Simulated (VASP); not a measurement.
# Co (P6_3/mmc) in VASP: further runs

Runs on Co. Level: PBEsol. Tasks: single point.

Program: VASP 6.6.1. These are calculated values, not measurements. Logs are shortened: lines on timing, memory, paths and dates and some standing lists are left out, and cuts for length are marked.

### Step 1. The cell of the first run

It takes space group P6_3/mmc (No. 194, hexagonal). The conventional cell has a = 2.452 Å, b = 2.452 Å, c = 7.964 Å, α = 90.00°, β = 90.00°, γ = 120.00°. Within 3.2 Å of Co (site symmetry -3m) lie 12 Co at 2.44 to 2.45 Å. Co (site symmetry -6m2) has 12 Co at 2.44 to 2.45 Å within 3.2 Å.

### Step 2. Single point, PBEsol, collinear spin, ferromagnetic start

Input file INCAR:

```
  ALGO = Normal
  EDIFF = 1E-6
  ENCUT = 690
  GGA = PS
  GGA_COMPAT = F
  ISIF = 2
  ISMEAR = 0
  ISPIN = 2
  LASPH = T
  LCHARG = F
  LMAXMIX = 4
  LORBIT = 11
  LREAL = F
  LWAVE = F
  MAGMOM = 2.32 2.32 2.32 2.32
  NBANDS = 46
  NELM = 200
  PREC = Accurate
  SIGMA = 0.1
```

Input file KPOINTS:

```
k-points
0
Gamma
  6 6 2
```

Input file POSCAR:

```
Co
1.0
    2.4519481203      0.0000000000      0.0000000000
   -1.2259740601      2.1234493609      0.0000000000
    0.0000000000      0.0000000000      7.9639591306
Co
4
Direct
    0.0000000000      0.0000000000      0.0000000000
    0.3333333333      0.6666666667      0.2500000000
    0.0000000000      0.0000000000      0.5000000000
    0.6666666667      0.3333333333      0.7500000000
```

Potentials or basis: VASP PAW PBE potentials, release 64 (Co_sv).

The run is started by

```sh
cat potpaw_PBE.64/Co_sv/POTCAR > POTCAR
mpirun -np 1 vasp_std > vasp.out
```

OUTCAR:

```text
EDIFF = 1E-6
   ENCUT = 690
   GGA = PS
   ISIF = 2
   ISMEAR = 0
   ISPIN = 2
   LASPH = T
   LORBIT = 11
   LREAL = F
   NELM = 200
   PREC = Accurate

 ion  position               nearest neighbor table
   1  0.000  0.000  0.000-   2 2.44   4 2.44   2 2.44   4 2.44   4 2.44   2 2.44
   2  0.333  0.667  0.250-   1 2.44   3 2.44   1 2.44   3 2.44   1 2.44   3 2.44
   3  0.000  0.000  0.500-   2 2.44   4 2.44   2 2.44   4 2.44   4 2.44   2 2.44
   4  0.667  0.333  0.750-   1 2.44   3 2.44   1 2.44   3 2.44   1 2.44   3 2.44

  LATTYP: Found a hexagonal cell.
 ALAT       =     2.4519481203
 C/A-ratio  =     3.2480129023

  Lattice vectors:

 A1 = (   2.4519481203,   0.0000000000,   0.0000000000)
 A2 = (  -1.2259740601,   2.1234493609,   0.0000000000)
 A3 = (   0.0000000000,   0.0000000000,   7.9639591306)

Analysis of symmetry for initial positions (statically):
=====================================================================
 Subroutine PRICEL returns:
 Original cell was already a primitive cell.

 Routine SETGRP: Setting up the symmetry group for a
 hexagonal supercell.

 Subroutine GETGRP returns: Found 24 space group operations
 (whereof 12 operations were pure point group operations)
 out of a pool of 24 trial point group operations.

The static configuration has the point symmetry D_3d.
 The point group associated with its full space group is D_6h.

Analysis of symmetry for dynamics (positions and initial velocities):
=====================================================================
 Subroutine PRICEL returns:
 Original cell was already a primitive cell.

 Routine SETGRP: Setting up the symmetry group for a
 hexagonal supercell.

 Subroutine GETGRP returns: Found 24 space group operations
 (whereof 12 operations were pure point group operations)
 out of a pool of 24 trial point group operations.

The dynamic configuration has the point symmetry D_3d.
 The point group associated with its full space group is D_6h.

Analysis of structural, dynamic, and magnetic symmetry:
=====================================================================
 Subroutine PRICEL returns:
 Original cell was already a primitive cell.

 Routine SETGRP: Setting up the symmetry group for a
 hexagonal supercell.

[... 120 lines left out ...]
  Fermi-wavevector in a.u.,A,eV,Ry     =   1.930562  3.648233 50.709856  3.727069
  Thomas-Fermi vector in A             =   2.962755
   LORBIT       =     11    0 simple, 1 ext, 2 COOP (PROOUT), +10 PAW based schemes
   GGA     = PS    functional components
   LHFCALC =     F    Hartree Fock is set to
   AEXX    =    0.0000 exact exchange contribution
   IVDW    =     0    specifies the selected vdW correction
   LEPSILON=     F    determine dielectric tensor
   LRPA    =     F    only Hartree local field effects (RPA)
 spin polarized calculation
 Gauss-broadening in eV      SIGMA  =   0.10
  energy-cutoff  :      690.00
  volume of cell :       41.47
 maximum number of plane-waves:      1720
 NGX is ok and might be reduce to    24
   NGX = 11   NGY = 11   NGZ = 35

 number of electron      68.0000106 magnetization       6.2855485

 Free energy of the ion-electron system (eV)
  ---------------------------------------------------
  ext. energy  EPLUGINS =         0.00000000
  ---------------------------------------------------
  free energy    TOTEN  =       -31.31570135 eV

  energy without entropy =      -31.30343535  energy(sigma->0) =      -31.30956835

 E-fermi :  12.6253     XC(G=0): -14.3911

 val. band max:       12.5693177204   @ k =   0.1667   0.1667   0.0000
 cond. band min:      12.6301047608   @ k =   0.3333   0.0000   0.0000
 fundamental gap:      0.0607870403
 Fermi energy:        12.6253160049

 spin component 1

 k-point     1 :       0.0000    0.0000    0.0000
  band No.  band energies     occupation
      1     -83.2146      1.00000
      2     -83.1939      1.00000
      3     -83.1572      1.00000
      4     -83.1364      1.00000
      5     -46.7564      1.00000
      6     -46.5977      1.00000
[... 675 lines left out ...]
     45      23.8238      0.00000
     46      23.8238      0.00000
 Fermi energy:        12.6253160049

 spin component 2

 k-point     1 :       0.0000    0.0000    0.0000
  band No.  band energies     occupation
      1     -81.2252      1.00000
      2     -81.1975      1.00000
      3     -81.1760      1.00000
      4     -81.1482      1.00000
      5     -44.8500      1.00000
      6     -44.6604      1.00000
[... 675 lines left out ...]
     45      24.4341      0.00000
     46      24.4341      0.00000

------------------------ aborting loop because EDIFF is reached ----------------------------------------

  FORCE on cell =-STRESS in cart. coord.  units (eV):
  Direction    XX          YY          ZZ          XY          YZ          ZX
  --------------------------------------------------------------------------------------
  -------------------------------------------------------------------------------------
  Total       -0.3242731     -0.3242731     -0.3263140     -0.0000000      0.0000000      0.0000000
  in kB      -12.5296612    -12.5296612    -12.6085180     -0.0000000      0.0000000      0.0000000
  external PRESSURE =     -12.5559468 kB  Pullay stress =       0.0000000 kB

 VOLUME and BASIS-vectors are now :
 -----------------------------------------------------------------------------
  energy-cutoff  :      690.00
  volume of cell :       41.47
      direct lattice vectors                 reciprocal lattice vectors
     2.451948120  0.000000000  0.000000000     0.407838972  0.235465940  0.000000000
    -1.225974060  2.123449361  0.000000000     0.000000000  0.470931880  0.000000000
     0.000000000  0.000000000  7.963959131     0.000000000  0.000000000  0.125565687

 POSITION                                       TOTAL-FORCE (eV/Angst)
 -----------------------------------------------------------------------------------
      0.00000      0.00000      0.00000        -0.000000      0.000000      0.000000
     -0.00000      1.41563      1.99099        -0.000000      0.000000      0.000000
      0.00000      0.00000      3.98198        -0.000000      0.000000      0.000000
      1.22597      0.70782      5.97297         0.000000      0.000000     -0.000000
 -----------------------------------------------------------------------------------
    total drift:                               -0.000000      0.000000      0.000000

  FREE ENERGIE OF THE ION-ELECTRON SYSTEM (eV)
  ---------------------------------------------------
  free  energy   TOTEN  =       -31.3157013474 eV

  energy  without entropy=      -31.3034353492  energy(sigma->0) =      -31.30956835

 total charge

# of ion       s       p       d       tot
------------------------------------------
    1        2.257   6.132   6.703  15.092
    2        2.257   6.132   6.700  15.088
    3        2.257   6.132   6.703  15.092
    4        2.257   6.132   6.700  15.088
--------------------------------------------------
tot          9.028  24.527  26.805  60.360

 magnetization (x)

# of ion       s       p       d       tot
------------------------------------------
    1       -0.006  -0.014   1.642   1.623
    2       -0.005  -0.014   1.654   1.636
    3       -0.006  -0.014   1.642   1.623
    4       -0.005  -0.014   1.654   1.636
--------------------------------------------------
tot         -0.021  -0.055   6.592   6.516
```

OSZICAR:

```text
N       E                     dE             d eps       ncg     rms          rms(c)
DAV:   1     0.175227087044E+04    0.17523E+04   -0.39813E+04  3324   0.529E+03
DAV:   2     0.306988609714E+03   -0.14453E+04   -0.13900E+04  3386   0.132E+03
DAV:   3    -0.130763255753E+02   -0.32006E+03   -0.30931E+03  3864   0.646E+02
DAV:   4    -0.349195367056E+02   -0.21843E+02   -0.21789E+02  3962   0.156E+02
DAV:   5    -0.365365856540E+02   -0.16170E+01   -0.16169E+01  4058   0.555E+01    0.277E+01
DAV:   6    -0.322541701447E+02    0.42824E+01   -0.40266E+01  3504   0.127E+02    0.225E+01
DAV:   7    -0.313573312606E+02    0.89684E+00   -0.67353E+00  3392   0.565E+01    0.961E+00
DAV:   8    -0.332673170972E+02   -0.19100E+01   -0.73686E+00  3632   0.602E+01    0.264E+01
DAV:   9    -0.313149846964E+02    0.19523E+01   -0.33768E+00  3856   0.373E+01    0.327E+00
DAV:  10    -0.313107210672E+02    0.42636E-02   -0.22036E-01  4146   0.843E+00    0.105E+00
DAV:  11    -0.313157887960E+02   -0.50677E-02   -0.43369E-02  3760   0.258E+00    0.650E-01
DAV:  12    -0.313156992735E+02    0.89523E-04   -0.31161E-03  4386   0.114E+00    0.270E-01
DAV:  13    -0.313156637407E+02    0.35533E-04   -0.50794E-04  3756   0.422E-01    0.130E-01
DAV:  14    -0.313156916161E+02   -0.27875E-04   -0.55777E-05  4672   0.179E-01    0.561E-02
DAV:  15    -0.313157035507E+02   -0.11935E-04   -0.22433E-05  3664   0.858E-02    0.360E-02
DAV:  16    -0.313157015116E+02    0.20391E-05   -0.11010E-05  2906   0.108E-01    0.133E-02
DAV:  17    -0.313157013474E+02    0.16426E-06   -0.16709E-06  1882   0.223E-02
   1 F= -.31315701E+02 E0= -.31309568E+02  d E =-.122660E-01  mag=     6.2857
```

stdout:

```text
POSCAR found type information on POSCAR Co
 POSCAR found :  1 types and       4 ions
 scaLAPACK will be used
 -----------------------------------------------------------------------------
|                                                                             |
|                                                                             |
|     You enforced a specific xc type in the INCAR file but a different       |
|     I HOPE YOU KNOW WHAT YOU ARE DOING!                                     |
|                                                                             |
 -----------------------------------------------------------------------------

 LDA part: xc-table for (Slater+PW92), standard interpolation
 POSCAR, INCAR and KPOINTS ok, starting setup
 FFT: planning ... GRIDC
 FFT: planning ... GRID_SOFT
 FFT: planning ... GRID
 WAVECAR not read
 entering main loop
```

It took 1.8 min on 1 thread of Intel Xeon Platinum 8259CL at 2.50GHz (Skylake/Cascade Lake), shared host; peak memory 0.24 GiB.

Results:

```
Free energy                                           : -31.3157 eV
Pressure                                              : -1.3 GPa
Net moment                                            : 6.29 μB per cell
Site moments                                          : Co +1.62, +1.64 (each value once) μB
Valence electrons inside the program's atomic spheres : Co 15.09
```

Caveat: the k points lie up to 0.49 Å⁻¹ apart; the PAW data sets were made with another functional, which shifts forces and pressure a little.

### Step 3. Single point, PBEsol, collinear spin, ferromagnetic start

This run uses another cell than the first one, of 10.39 Å³/atom.

Input file INCAR:

```
PREC = Accurate ; ENCUT = 520
EDIFF = 1E-7 ; ISMEAR = 0
SIGMA = 0.1 ; LREAL = F
LASPH = T ; NELM = 150
ALGO = Normal ; ISIF = 2
LWAVE = F ; LCHARG = F
ISPIN = 2 ; MAGMOM = 1.79 1.81 1.79 1.81
LORBIT = 11 ; LMAXMIX = 4
GGA = PS ; NBANDS = 30
```

Input file KPOINTS:

```
regular mesh
0
Gamma
  18 18 6
```

Input file POSCAR:

```
Co
1.0
    2.4551631327      0.0000000000      0.0000000000
   -1.2275815663      2.1262336433      0.0000000000
    0.0000000000      0.0000000000      7.9649186038
Co
4
Direct
    0.0000000000      0.0000000000      0.0000000000
    0.3333333333      0.6666666667      0.2500000000
    0.0000000000      0.0000000000      0.5000000000
    0.6666666667      0.3333333333      0.7500000000
```

Potentials or basis: VASP PAW PBE potentials, release 64 (Co).

The run is started by

```sh
cat potpaw_PBE.64/Co/POTCAR > POTCAR
mpirun -np 1 vasp_std > vasp.out
```

Run time: 11 min. Hardware: 1 thread of Intel Xeon 8259CL, shared host; peak memory 0.35 GiB.

The run converged. Its results:

```
Free energy                                           : -30.9265 eV
Pressure                                              : -0.9 GPa
Net moment                                            : 6.36 μB per cell
Site moments                                          : Co +1.59, +1.60 (each value once) μB
Valence electrons inside the program's atomic spheres : Co 8.36
```

Stress tensor (GPa, compression positive):
```
-0.90  0.00  0.00
 0.00 -0.90  0.00
 0.00  0.00 -0.99
```

Levels at points of the mesh, in eV from the Fermi level:
Spin up:
```csv
k point,band 18,band 19,band 20,band 21,band 22,band 23,band 24,band 25
"(0.00, 0.00, 0.00)",-1.46,-1.46,-1.12,-1.12,-0.70,-0.70,-0.27,6.62
"(0.50, 0.00, 0.00)",-0.48,-0.45,-0.43,0.21,1.35,2.58,3.20,7.26
"(0.00, 0.00, 0.50)",-1.62,-1.62,-1.62,-0.88,-0.88,-0.88,-0.88,9.67
"(0.50, 0.00, 0.50)",-0.62,-0.49,-0.49,1.29,1.29,2.88,2.88,7.60
```
Spin down:
| k point | band 10 | band 11 | band 12 | band 13 | band 14 | band 15 | band 16 | band 17 | band 18 | band 19 |
| --- | --- | --- | --- | --- | --- | --- | --- | --- | --- | --- |
| (0.00, 0.00, 0.00) | -1.23 | -1.15 | -0.91 | -0.91 | -0.86 | -0.86 | -0.23 | 0.00 | 0.00 | 0.37 |
| (0.50, 0.00, 0.00) | -1.26 | -0.84 | -0.15 | -0.12 | 0.52 | 1.20 | 1.23 | 1.26 | 1.26 | 1.35 |
| (0.00, 0.00, 0.50) | -1.14 | -1.14 | -1.14 | -1.02 | -1.02 | -1.02 | -1.02 | 0.20 | 0.20 | 0.20 |
| (0.50, 0.00, 0.50) | -0.95 | -0.90 | -0.90 | -0.25 | -0.25 | 0.83 | 0.83 | 1.22 | 1.22 | 1.34 |

Caveat: the PAW data sets were made with another functional, which shifts forces and pressure a little.
